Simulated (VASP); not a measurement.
# GaSbH2 in VASP: notebook, part 2 of 2

VASP 6.6.1.

## (6) Single point, PBE+D3(BJ)

The input, INCAR:

```
ALGO     = Normal         # electronic algorithm
DIPOL    = 0.5 0.5 0.288
EDIFF    = 1E-6           # SCF threshold, eV
ENCUT    = 400            # plane-wave cutoff, eV
GGA      = PE             # functional
GGA_COMPAT= False        
IDIPOL   = 3            
ISIF     = 2              # what is computed and relaxed
ISMEAR   = 0              # smearing method
IVDW     = 12             # dispersion correction
LASPH    = True           # aspherical terms in the spheres
LCHARG   = True           # write CHGCAR
LDIPOL   = True         
LELF     = True           # ELF
LREAL    = False          # projectors in reciprocal space
LVACPOTAV= True         
LVHAR    = True         
LWAVE    = False          # write WAVECAR
NBANDS   = 18             # bands
NELM     = 120            # most SCF steps
NELMDL   = -8           
PREC     = Accurate       # precision mode
SIGMA    = 0.05           # smearing width, eV
```

The input, KPOINTS:

```
k-points
0
Gamma
  6 6 1
```

The input, POSCAR:

```
GaSbH2
1.0
    4.3491655207      0.0000000000      0.0000000000
   -2.1745827604      3.7664878262      0.0000000000
    0.0000000000      0.0000000000     18.7051453226
Ga Sb H
1 1 2
Direct
    0.3333333333      0.6666666667      0.2515428371
    0.6666666667      0.3333333333      0.2138449037
    0.1208021958      0.5604015796      0.3440307579
   -0.1208021958      0.4395984204      0.3440307579
```

Potentials or basis: VASP PAW PBE potentials, release 64 (Ga_d, Sb, H).

Started as:

```console
> cat potpaw_PBE.64/Ga_d/POTCAR potpaw_PBE.64/Sb/POTCAR potpaw_PBE.64/H/POTCAR > POTCAR
> mpirun -np 1 vasp_std > vasp.out
```

OUTCAR:

```text
EDIFF = 1E-6
   ENCUT = 400
   GGA = PE
   ISIF = 2
   ISMEAR = 0
   IVDW = 12
   LASPH = True
   LREAL = False
   NELM = 120
   NELMDL = -8
   PREC = Accurate
 IVDW          = 12

 ion  position               nearest neighbor table
   1  0.333  0.667  0.252-   2 2.61   2 2.61   2 2.61
   2  0.667  0.333  0.214-   1 2.61   1 2.61   1 2.61
   3  0.121  0.560  0.344-
   4  0.879  0.440  0.344-

  LATTYP: Found a hexagonal cell.
 ALAT       =     4.3491655207
 C/A-ratio  =     4.3008584598

  Lattice vectors:

 A1 = (   4.3491655207,   0.0000000000,   0.0000000000)
 A2 = (  -2.1745827604,   3.7664878262,   0.0000000000)
 A3 = (   0.0000000000,   0.0000000000,  18.7051453226)

Analysis of symmetry for initial positions (statically):
=====================================================================
 Subroutine PRICEL returns:
 Original cell was already a primitive cell.

 Routine SETGRP: Setting up the symmetry group for a
 hexagonal supercell.

 Subroutine GETGRP returns: Found  2 space group operations
 (whereof  2 operations were pure point group operations)
[... 163 lines left out ...]
 cond. band min:      -2.4921959818   @ k =   0.0000   0.0000   0.0000
 fundamental gap:      0.3883630663
 Fermi energy:        -2.6819179448

 k-point     1 :       0.0000    0.0000    0.0000
  band No.  band energies     occupation
      1     -17.6950      2.00000
      2     -17.6345      2.00000
      3     -17.6182      2.00000
      4     -17.5622      2.00000
      5     -17.5308      2.00000
      6     -13.2747      2.00000
[... 250 lines left out ...]
      5     -17.5247      2.00000
      6     -11.5136      2.00000
[... 10 lines left out ...]
     17       4.3599      0.00000
     18       4.6103      0.00000

------------------------ aborting loop because EDIFF is reached ----------------------------------------

 Edisp (eV)   -0.39947

 E8    (eV) :    -0.1785

  FORCE on cell =-STRESS in cart. coord.  units (eV):
  Direction    XX          YY          ZZ          XY          YZ          ZX
  --------------------------------------------------------------------------------------
  -------------------------------------------------------------------------------------
  Total      -1.04563    -0.46360     3.01434    -0.50405     0.58929     1.02068
  in kB      -5.46745    -2.42410    15.76155    -2.63562     3.08131     5.33699
  external pressure =        2.62 kB  Pullay stress =        0.00 kB

 VOLUME and BASIS-vectors are now :
 -----------------------------------------------------------------------------
  energy-cutoff  :      400.00
  volume of cell :      306.41
      direct lattice vectors                 reciprocal lattice vectors
     4.349165521  0.000000000  0.000000000     0.229929166  0.132749666  0.000000000
    -2.174582760  3.766487826  0.000000000     0.000000000  0.265499332  0.000000000
     0.000000000  0.000000000 18.705145323     0.000000000  0.000000000  0.053461226

 POSITION                                       TOTAL-FORCE (eV/Angst)
 -----------------------------------------------------------------------------------
     -0.00000      2.51099      4.70515         0.411658      0.237671     -0.482704
      2.17458      1.25550      4.00000        -0.711460     -0.410762     -0.962090
     -0.69325      2.11075      6.43515        -1.713885     -0.989512      1.201012
      2.86783      1.65574      6.43515         2.013687      1.162602      0.243783
 -----------------------------------------------------------------------------------
    total drift:                               -0.000042     -0.000064      0.000321

  FREE ENERGIE OF THE ION-ELECTRON SYSTEM (eV)
  ---------------------------------------------------
  free  energy   TOTEN  =       -12.6752427576 eV

  energy  without entropy=      -12.6752427567  energy(sigma->0) =      -12.67524276

 vacuum level on the upper side and lower side of the slab         1.401         2.402
```

OSZICAR:

```text
N       E                     dE             d eps       ncg     rms          rms(c)
DAV:   1     0.740258941943E+02    0.74026E+02   -0.70665E+03   532   0.687E+02
DAV:   2    -0.635513591094E+01   -0.80381E+02   -0.78964E+02   554   0.164E+02
DAV:   3    -0.125283013920E+02   -0.61732E+01   -0.61522E+01   596   0.507E+01
[... 17 lines left out ...]
DAV:  21    -0.122757493004E+02   -0.12400E-04   -0.73289E-07   444   0.455E-03    0.847E-04
DAV:  22    -0.122757707432E+02   -0.21443E-04   -0.18956E-06   396   0.361E-03    0.545E-04
DAV:  23    -0.122757739719E+02   -0.32287E-05   -0.15966E-07   448   0.176E-03    0.236E-04
DAV:  24    -0.122757759250E+02   -0.19531E-05   -0.10277E-07   400   0.104E-03    0.755E-05
DAV:  25    -0.122757763293E+02   -0.40430E-06   -0.11675E-08   430   0.564E-04
   1 F= -.12675243E+02 E0= -.12675243E+02  d E =-.875829E-09
```

Run time: 93 s. Hardware: 1 thread of Intel Xeon 8481C, shared host; peak memory 0.32 GiB.

Results:

```
Free energy                : -12.6752 eV
Largest force              : 2.338 eV/Å
Band gap on the k mesh     : 0.39 eV (least direct gap 0.46 eV)
Dispersion energy per atom : -0.100 eV
```

Forces in eV/Å, atoms in the order of the input:
```
Ga   0.412  0.238 -0.483
Sb  -0.711 -0.411 -0.962
H   -1.714 -0.990  1.201
H    2.014  1.163  0.244
```

Caveat: spin-orbit coupling is left out, which moves the levels of the heavy elements.

## (7) Overview

```csv
cell,gap on the mesh (eV),largest force (eV/Å)
"as given, atomic positions A",0.52,1.40
"as given, atomic positions B",0.81,4.97
"as given, atomic positions C",0.16,2.10
"as given, atomic positions D",0.36,15.13
"as given, atomic positions E",0.39,2.34
```

Alike in all rows: task single point; level PBE+D3(BJ); potentials or basis VASP PAW PBE potentials, release 64 (Ga_d, Sb, H); no spin polarisation; k mesh 6 × 6 × 1; cutoff (eV) 400; smearing gaussian 0.05 eV.

Caveats: spin-orbit coupling is left out, which moves the levels of the heavy elements.

Absolute energies hang on the potentials; compare differences alone.
